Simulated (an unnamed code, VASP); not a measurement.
## CuH3: VASP beside the unnamed code

The input INCAR:

```
PREC     = Accurate       # precision mode
ENCUT    = 520            # plane-wave cutoff, eV
EDIFF    = 1E-7           # SCF threshold, eV
ISMEAR   = 0              # smearing method
SIGMA    = 0.1            # smearing width, eV
LREAL    = False          # projectors in reciprocal space
LASPH    = True           # aspherical terms in the spheres
NELM     = 100            # most SCF steps
ALGO     = Normal         # electronic algorithm
ISIF     = 2              # what is computed and relaxed
LWAVE    = False          # write WAVECAR
LCHARG   = True           # write CHGCAR
GGA      = PE             # functional
LELF     = True           # ELF
LVHAR    = True         
NBANDS   = 15             # bands
```

KPOINTS

```
regular mesh
0
Gamma
  6 6 6
```

The input POSCAR:

```
CuH3
1.0
    3.1048728171      0.0000000000      0.0000000000
    0.0000000000      3.1048728171      0.0000000000
    0.0000000000      0.0000000000      3.0729590581
Cu H
1 3
Direct
    0.0000000000      0.0000000000      0.0000000000
    0.0000000000      0.5000000000      0.5000000000
    0.5000000000      0.0000000000      0.5000000000
    0.5000000000      0.5000000000      0.0000000000
```

Input for the unnamed code:

```yaml
crystal:
  lattice:
    - [3.1048728171, 0.0, 0.0]
    - [0.0, 3.1048728171, 0.0]
    - [0.0, 0.0, 3.0729590581]
  atoms:
    - { symbol: Cu, position: [0.0, 0.0, 0.0] }
    - { symbol: H, position: [0.0, 0.5, 0.5] }
    - { symbol: H, position: [0.5, 0.0, 0.5] }
    - { symbol: H, position: [0.5, 0.5, 0.0] }
basis:
  ecutwfc: 420
kpoints:
  mp_grid: { grid: [6, 6, 6] }
hamiltonian:
  xc: pbe
scf:
  occupations: { method: gaussian, width: 0.1 }
  lower_state_search: "off"
output:
  forces: true
  stress: true
  eigenvalues: true
```

Alike in both runs: task single point; functional PBE; k mesh 6 × 6 × 6; occupations gaussian, width 0.1 eV; no spin polarisation.

|  | VASP | unnamed code |
| --- | --- | --- |
| version | VASP 6.6.1 | unnamed code |
| potentials or method | VASP PAW PBE potentials, release 64 (Cu, H) | scalar-relativistic, plane waves, PAW |
| plane-wave cutoff (eV) | 520 | 420 |
| valence electrons in the cell | 14 | 22 |

The unnamed code gave:

```
gap on the k mesh at the Fermi level (eV)                     : none
pressure (GPa)                                                : -21.9
traceless stress, the component that is largest in VASP (GPa) : 0.04
```

Q: Which values does VASP return?

A: gap on the k mesh at the Fermi level (eV): none; pressure (GPa): -21.9; traceless stress, the component that is largest in VASP (GPa): 0.05.

A gap of «none» marks a metal or a gap that the smearing closes. The functional is the same, so the differences come from potentials, cutoffs and numerics. VASP's potentials hold 14 valence electrons a cell and the unnamed code's 22, so a difference there can come from the potentials and not from the codes.

Cost of the runs:

|  | VASP | unnamed code |
| --- | --- | --- |
| wall time | not given | 0.94 s |
| run on | 1 core | 1 thread |
| processor | Intel Xeon 6975P-C (Granite Rapids) | Arm Neoverse V2 |
| launch command | `mpirun -np 1 vasp_std > vasp.out` | `dft run input.yaml --threads 1 --pin off --max-ram 2560MiB --backend cpu --events-out ev --progress --plain --runs-dir out` |

Each time is that of a single run on a shared host, so it is rough. A run may also have computed things that aren't shown. The unnamed code was a development build. These times show the scale of the cost.
